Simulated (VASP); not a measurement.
# CrN2 in VASP: a series of runs, part 2 of 2

VASP 6.6.1. The steps go on from the part before.

**4. Single point, PBEsol, collinear spin, ferromagnetic start**

This run uses another cell than the first one, of 9.23 Å³/atom.

Input file INCAR:

```
  PREC = Accurate
  ENCUT = 520
  EDIFF = 1E-6
  ISMEAR = -1
  SIGMA = 0.05
  LREAL = F
  LASPH = T
  NELM = 150
  ALGO = Normal
  ISIF = 2
  LWAVE = F
  LCHARG = F
  ISPIN = 2
  MAGMOM = 3 3 0 0 0 0
  LORBIT = 11
  LMAXMIX = 4
  GGA = PS
  NBANDS = 35
```

Input file KPOINTS:

```
regular mesh
0
Gamma
  7 6 10
```

Input file POSCAR:

```
CrN2
1.0
    3.9783110359      0.0000000000      0.0000000000
    0.0000000000      4.9038401048      0.0000000000
    0.0000000000      0.0000000000      2.8387754318
Cr N
2 4
Direct
    0.0000000000      0.0000000000      0.0000000000
    0.5000000000      0.5000000000      0.5000000000
    0.8661700000      0.5887750000      0.0000000000
    0.1338300000      0.4112250000      0.0000000000
    0.3661700000      0.9112250000      0.5000000000
    0.6338300000      0.0887750000      0.5000000000
```

Launch:

```bash
$ cat potpaw_PBE.64/Cr_pv/POTCAR potpaw_PBE.64/N/POTCAR > POTCAR
$ mpirun -np 1 vasp_std > vasp.out
```

It took 7.1 min on 1 thread of AMD EPYC 7R43 (Zen 3), shared host; peak memory 0.32 GiB.

It converged, with:

```
Free energy                                           : -55.6446 eV
Pressure                                              : -22.2 GPa
Largest force                                         : 0.547 eV/Å
Net moment                                            : 4.31 μB per cell
Site moments                                          : Cr +2.28; N -0.11 μB
Valence electrons inside the program's atomic spheres : Cr 10.74; N 3.70
```

Forces on the atoms (eV/Å):
```
Cr   0.000  0.000  0.000
Cr   0.000  0.000  0.000
N    0.355 -0.416  0.000
N   -0.355  0.416  0.000
N    0.355  0.416  0.000
N   -0.355 -0.416  0.000
```

Stress tensor (GPa, compression positive):
```
-26.11   0.00   0.00
  0.00 -22.93   0.00
  0.00   0.00 -17.48
```

Levels at points of the mesh, in eV from the Fermi level:
Spin up:
```csv
k point,band 21,band 22,band 23,band 24,band 25,band 26,band 27,band 28
"(0.00, 0.00, 0.00)",-1.30,-1.12,-0.81,-0.80,-0.62,-0.53,2.71,4.64
"(0.00, 0.50, 0.00)",-1.10,-1.10,-0.35,-0.35,0.12,0.12,2.55,2.55
"(0.00, 0.00, 0.50)",-1.08,-1.08,0.39,0.39,0.49,0.49,2.30,2.30
"(0.00, 0.50, 0.50)",-0.98,-0.98,-0.04,-0.04,0.49,0.49,1.83,1.83
```
Spin down:
| k point | band 18 | band 19 | band 20 | band 21 | band 22 | band 23 |
| --- | --- | --- | --- | --- | --- | --- |
| (0.00, 0.00, 0.00) | -3.01 | -1.47 | -1.43 | 0.56 | 0.62 | 1.22 |
| (0.00, 0.50, 0.00) | -2.14 | -1.31 | -1.31 | 0.97 | 0.97 | 1.80 |
| (0.00, 0.00, 0.50) | -1.75 | -1.29 | -1.29 | 1.53 | 1.53 | 1.65 |
| (0.00, 0.50, 0.50) | -1.05 | -0.10 | -0.10 | 1.00 | 1.00 | 1.46 |

Caveat: the stress differs along the axes, from -26 to -17 GPa; the PAW data sets were made with another functional, which shifts forces and pressure a little; the run started ferromagnetic, and an antiferromagnetic order may lie lower in energy.

**5. Relaxation of cell and atoms, PBEsol, collinear spin, ferromagnetic start**

Input file INCAR:

```
SYSTEM = CrN2
PREC = Accurate
ENCUT = 600
EDIFF = 1E-6
ISMEAR = -1
SIGMA = 0.05
LREAL = .False.
LASPH = .True.
NELM = 150
ALGO = Normal
ISIF = 3
LWAVE = .False.
LCHARG = .False.
ISPIN = 2
MAGMOM = 3 3 0 0 0 0
LORBIT = 11
LMAXMIX = 4
GGA = PS
IBRION = 2
NSW = 60
EDIFFG = -0.01
```

Input file KPOINTS:

```
Automatic mesh
0
Gamma
  7 6 10
  0 0 0
```

POSCAR, as its differences from that of step 4:

```diff
@@ -2,5 +2,5 @@
 1.0
-    3.9783110359      0.0000000000      0.0000000000
-    0.0000000000      4.9038401048      0.0000000000
-    0.0000000000      0.0000000000      2.8387754318
+    3.9017860000      0.0000000000      0.0000000000
+    0.0000000000      4.8095120000      0.0000000000
+    0.0000000000      0.0000000000      2.7841700000
 Cr N
```

Launch:

```bash
$ cat potpaw_PBE.64/Cr_pv/POTCAR potpaw_PBE.64/N/POTCAR > POTCAR
$ mpirun -np 1 vasp_std > vasp.out
```

It took 30 min on 1 thread of AMD EPYC 7R43 (Zen 3), shared host; peak memory 0.35 GiB.

Results (log left out):

- Free energy: -56.0405 eV
- Relaxed volume: 8.35 Å³/atom
- Relaxed cell: a = 3.856 Å, b = 4.742 Å, c = 2.739 Å, α = 90.00°, β = 90.00°, γ = 90.00°
- Space group after relaxing (to 0.1 Å): Pnnm (No. 58)
- Energy gained by relaxing: 12.0 meV/atom
- Ionic steps: 8
- Pressure after relaxing: 0.0 GPa
- Largest force after relaxing: 0.009 eV/Å
- Net moment: 4.18 μB per cell
- Site moments: Cr +2.14; N -0.07 μB
- Valence electrons inside the program's atomic spheres: Cr 10.97; N 3.75

Forces in eV/Å, atoms in the order of the input:
```
Cr   0.000  0.000  0.000
Cr   0.000  0.000  0.000
N   -0.008 -0.004  0.000
N    0.008  0.004  0.000
N   -0.008  0.004  0.000
N    0.008 -0.004  0.000
```

Stress tensor (GPa, compression positive):
```
-0.02  0.00  0.00
 0.00  0.09  0.00
 0.00  0.00 -0.10
```

Step by step:
| step | energy change (eV) | largest force (eV/Å) | pressure (GPa) | volume (Å³) |
| --- | --- | --- | --- | --- |
| 1 | 0.0000 | 0.1114 | -9.99 | 52.25 |
| 2 | 0.0150 | 0.8213 | 13.21 | 48.25 |
| 3 | -0.0643 | 0.4368 | 0.09 | 50.30 |
| 4 | -0.0534 | 0.6713 | 0.09 | 49.79 |
| 5 | -0.0715 | 0.0239 | -0.03 | 50.11 |
| 6 | -0.0715 | 0.0180 | -0.06 | 50.11 |
| 7 | -0.0717 | 0.0039 | -0.01 | 50.09 |
| 8 | -0.0718 | 0.0093 | -0.01 | 50.08 |

Final structure:
```cif
data_structure
_symmetry_space_group_name_H-M 'P 1'
_symmetry_Int_Tables_number 1
_cell_length_a 3.8555
_cell_length_b 4.7421
_cell_length_c 2.7391
_cell_angle_alpha 90.000
_cell_angle_beta 90.000
_cell_angle_gamma 90.000
_cell_volume 50.08
loop_
_atom_site_label
_atom_site_type_symbol
_atom_site_fract_x
_atom_site_fract_y
_atom_site_fract_z
_atom_site_occupancy
Cr1 Cr 0.00000 0.00000 0.00000 1
Cr2 Cr 0.50000 0.50000 0.50000 1
N1 N 0.86441 0.58984 0.00000 1
N2 N 0.13559 0.41016 0.00000 1
N3 N 0.36441 0.91016 0.50000 1
N4 N 0.63559 0.08984 0.50000 1
```

Levels at points of the mesh, in eV from the Fermi level:
Spin up:
| k point | band 20 | band 21 | band 22 | band 23 | band 24 | band 25 | band 26 | band 27 | band 28 | band 29 |
| --- | --- | --- | --- | --- | --- | --- | --- | --- | --- | --- |
| (0.00, 0.00, 0.00) | -2.57 | -1.30 | -1.07 | -0.74 | -0.72 | -0.51 | -0.36 | 3.36 | 5.21 | 5.29 |
| (0.00, 0.50, 0.00) | -2.34 | -1.05 | -1.05 | -0.15 | -0.15 | 0.27 | 0.27 | 3.06 | 3.06 | 4.93 |
| (0.00, 0.00, 0.50) | -2.35 | -1.06 | -1.06 | 0.44 | 0.44 | 0.85 | 0.85 | 2.94 | 2.94 | 3.58 |
| (0.00, 0.50, 0.50) | -1.21 | -1.14 | -1.14 | -0.11 | -0.11 | 0.86 | 0.86 | 2.40 | 2.40 | 3.07 |
Spin down:
```csv
k point,band 17,band 18,band 19,band 20,band 21,band 22,band 23,band 24
"(0.00, 0.00, 0.00)",-3.57,-3.10,-1.77,-1.72,0.42,0.44,1.16,1.59
"(0.00, 0.50, 0.00)",-2.44,-2.44,-1.57,-1.57,0.88,0.88,1.83,1.83
"(0.00, 0.00, 0.50)",-1.96,-1.96,-1.54,-1.54,1.43,1.43,1.67,1.67
"(0.00, 0.50, 0.50)",-1.20,-1.20,-0.08,-0.08,0.84,0.84,1.34,1.34
```

Caveat: the PAW data sets were made with another functional, which shifts forces and pressure a little; the run started ferromagnetic, and an antiferromagnetic order may lie lower in energy. With open d or f shells a metallic result of PBEsol can be an artefact of self-interaction; +U or a hybrid may open a gap.

**6. Single point, PBEsol**

Input file INCAR:

```
SYSTEM = CrN2
ALGO     = Normal         ! electronic algorithm
EDIFF    = 1E-7           ! SCF threshold, eV
ENCUT    = 520            ! plane-wave cutoff, eV
GGA      = PS             ! functional
ISIF     = 2              ! what is computed and relaxed
ISMEAR   = -1             ! smearing method
LASPH    = .TRUE.         ! aspherical terms in the spheres
LCHARG   = .TRUE.         ! write CHGCAR
LELF     = .TRUE.         ! ELF
LREAL    = .FALSE.        ! projectors in reciprocal space
LVHAR    = .TRUE.       
LWAVE    = .FALSE.        ! write WAVECAR
NBANDS   = 31             ! bands
NELM     = 60             ! most SCF steps
PREC     = Accurate       ! precision mode
SIGMA    = 0.05           ! smearing width, eV
```

Input file KPOINTS:

```
k-points
0
G
  7 6 10
  0 0 0
```

POSCAR is that of step 5.

Potentials or basis: VASP PAW PBE potentials, release 64 (Cr_pv, N).

Launch:

```bash
$ cat potpaw_PBE.64/Cr_pv/POTCAR potpaw_PBE.64/N/POTCAR > POTCAR
$ mpirun -np 1 vasp_std > vasp.out
```

Wall time 4 min (1 thread of Intel Xeon 8481C, shared host); peak memory 0.25 GiB.

Results (log left out):

* Free energy: -54.6137 eV
* Pressure: -17.5 GPa
* Largest force: 0.125 eV/Å
* Band gap on the k mesh: zero (bands 22 and 23 overlap by 0.46 eV)

Forces in eV/Å, atoms in the order of the input:
```
Cr   0.000  0.000  0.000
Cr   0.000  0.000  0.000
N   -0.076 -0.099  0.000
N    0.076  0.099  0.000
N   -0.076  0.099  0.000
N    0.076 -0.099  0.000
```

Stress tensor (GPa, compression positive):
```
-12.90   0.00   0.00
  0.00 -19.80   0.00
  0.00   0.00 -19.92
```

Levels at points of the mesh, in eV from the Fermi level:
| k point | band 20 | band 21 | band 22 | band 23 | band 24 | band 25 |
| --- | --- | --- | --- | --- | --- | --- |
| (0.00, 0.00, 0.00) | -2.15 | -0.59 | -0.46 | -0.18 | 0.09 | 0.39 |
| (0.00, 0.50, 0.00) | -1.97 | -0.25 | -0.25 | 0.61 | 0.61 | 0.61 |
| (0.00, 0.00, 0.50) | -1.92 | -0.16 | -0.16 | 0.72 | 0.72 | 1.41 |
| (0.00, 0.50, 0.50) | -0.56 | -0.22 | -0.22 | -0.17 | -0.17 | 1.39 |

Caveat: the stress differs along the axes, from -20 to -13 GPa; the PAW data sets were made with another functional, which shifts forces and pressure a little; the run has no spin polarisation. Spin polarisation is off, so any magnetic state and its effect on volume and gap are missing.

**7. The runs side by side**

| task | spin | cell | cutoff (eV) | gap on the mesh (eV) | pressure (GPa) | moment (μB) | largest force (eV/Å) |
| --- | --- | --- | --- | --- | --- | --- | --- |
| single point | collinear, ferromagnetic start | a = 3.902, b = 4.810, c = 2.784 Å, 6 atoms, atomic positions A | 520 | none | -9.4 | 4.19 | 0.96 |
| single point | collinear, ferromagnetic start | a = 3.953, b = 4.873, c = 2.821 Å, 6 atoms, atomic positions B | 520 | none | -18.5 | 4.28 | 0.35 |
| single point | collinear, ferromagnetic start | a = 3.978, b = 4.904, c = 2.839 Å, 6 atoms, atomic positions B | 520 | none | -22.2 | 4.31 | 0.55 |
| relaxation of cell and atoms | collinear, ferromagnetic start | relaxed from a = 3.902, b = 4.810, c = 2.784 Å, 6 atoms, atomic positions B | 600 | none | 0.0 | 4.18 | 0.01 |
| single point | off | a = 3.902, b = 4.810, c = 2.784 Å, 6 atoms, atomic positions B | 520 | none | -17.5 | - | 0.13 |

Alike in all rows: level PBEsol; potentials or basis VASP PAW PBE potentials, release 64 (Cr_pv, N); k mesh 7 × 6 × 10; smearing fermi-dirac 0.05 eV.

Caveats: the PAW data sets were made with another functional, which shifts forces and pressure a little; the run started ferromagnetic, and an antiferromagnetic order may lie lower in energy (at least some runs); the cell stands under tension (at least some runs); the stress differs along the axes, from -21 to -15 GPa (at least some runs); the stress differs along the axes, from -26 to -17 GPa (at least some runs); the stress differs along the axes, from -20 to -13 GPa (at least some runs).

Absolute energies hang on the potentials; compare differences alone.
